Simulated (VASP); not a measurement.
Set up this calculation in VASP 6.6.1, as the native input.

```
Task                   : single point
Functional             : r2SCAN
Potentials or basis    : VASP PAW PBE potentials, release 64 (Ti_sv, O)
Cutoff                 : 520 eV
k mesh                 : 10 × 10 × 10
Occupations            : gaussian, width 0.01 eV
Spin                   : no spin polarisation
Dipole correction      : no
Further INCAR settings : ALGO = Normal; EDIFF = 1e-06; NBANDS = 33
```

The system is TiO2.

```
CELL_PARAMETERS angstrom
-1.88890 1.88890 4.74380
1.88890 -1.88890 4.74380
1.88890 1.88890 -4.74380
ATOMIC_POSITIONS crystal
Ti 0.75000 0.25000 0.50000
Ti 0.00000 0.00000 0.00000
O 0.54151 0.04151 0.50000
O 0.79151 0.79151 0.00000
O 0.20849 0.20849 0.00000
O 0.95849 0.45849 0.50000
```

This cell differs from its parent crystal: uniaxial z strain -1.0%.

These files were run (other wordings do the same):

POSCAR

```
TiO2
1.0
   -1.8888988106      1.8888988106      4.7437983417
    1.8888988106     -1.8888988106      4.7437983417
    1.8888988106      1.8888988106     -4.7437983417
Ti O
2 4
Direct
    0.7500000000      0.2500000000      0.5000000000
    0.0000000000      0.0000000000      0.0000000000
    0.5415079101      0.0415079101      0.5000000000
    0.7915079101      0.7915079101      0.0000000000
    0.2084920899      0.2084920899      0.0000000000
    0.9584920899      0.4584920899      0.5000000000
```

INCAR.step1

```
SYSTEM = TiO2
PREC     = Accurate       ! precision mode
ENCUT    = 520            ! plane-wave cutoff, eV
ISMEAR   = 0              ! smearing method
SIGMA    = 0.01           ! smearing width, eV
LREAL    = .FALSE.        ! projectors in reciprocal space
LASPH    = .TRUE.         ! aspherical terms in the spheres
NELM     = 100            ! most SCF steps
NBANDS   = 33             ! bands
GGA      = PE             ! functional
ALGO     = Normal         ! electronic algorithm
EDIFF    = 1E-4           ! SCF threshold, eV
LWAVE    = .TRUE.         ! write WAVECAR
LCHARG   = .FALSE.        ! write CHGCAR
```

INCAR.step2

```
SYSTEM = TiO2
PREC     = Accurate       ! precision mode
ENCUT    = 520            ! plane-wave cutoff, eV
EDIFF    = 1E-6           ! SCF threshold, eV
ISMEAR   = 0              ! smearing method
SIGMA    = 0.01           ! smearing width, eV
LREAL    = .FALSE.        ! projectors in reciprocal space
LASPH    = .TRUE.         ! aspherical terms in the spheres
NELM     = 100            ! most SCF steps
ALGO     = Normal         ! electronic algorithm
ISIF     = 2              ! what is computed and relaxed
LWAVE    = .FALSE.        ! write WAVECAR
LCHARG   = .FALSE.        ! write CHGCAR
METAGGA  = R2SCAN         ! meta-GGA
LMIXTAU  = .TRUE.       
NBANDS   = 33             ! bands
ISTART   = 1
```

KPOINTS

```
Automatic mesh
0
G
  10 10 10
  0 0 0
```

Potentials or basis: VASP PAW PBE potentials, release 64 (Ti_sv, O).

Launch:

```bash
$ cat potpaw_PBE.64/Ti_sv/POTCAR potpaw_PBE.64/O/POTCAR > POTCAR
$ cp INCAR.step1 INCAR
$ mpirun -np 1 vasp_std > vasp.out
$ cp INCAR.step2 INCAR
$ mpirun -np 1 vasp_std > vasp.out
```

Results of the run:

- Pressure: 3.0 GPa
- Largest force: 0.030 eV/Å
- Band gap on the k mesh: 2.54 eV (least direct gap 2.90 eV)

Caveat: the cell differs from its parent crystal (uniaxial z strain -1.0%); the cell stands under pressure; the PAW data sets were made with another functional, which shifts forces and pressure a little.

Run time: 66 min on 1 thread of Intel Xeon 8259CL (shared host), peak memory 0.34 GiB.
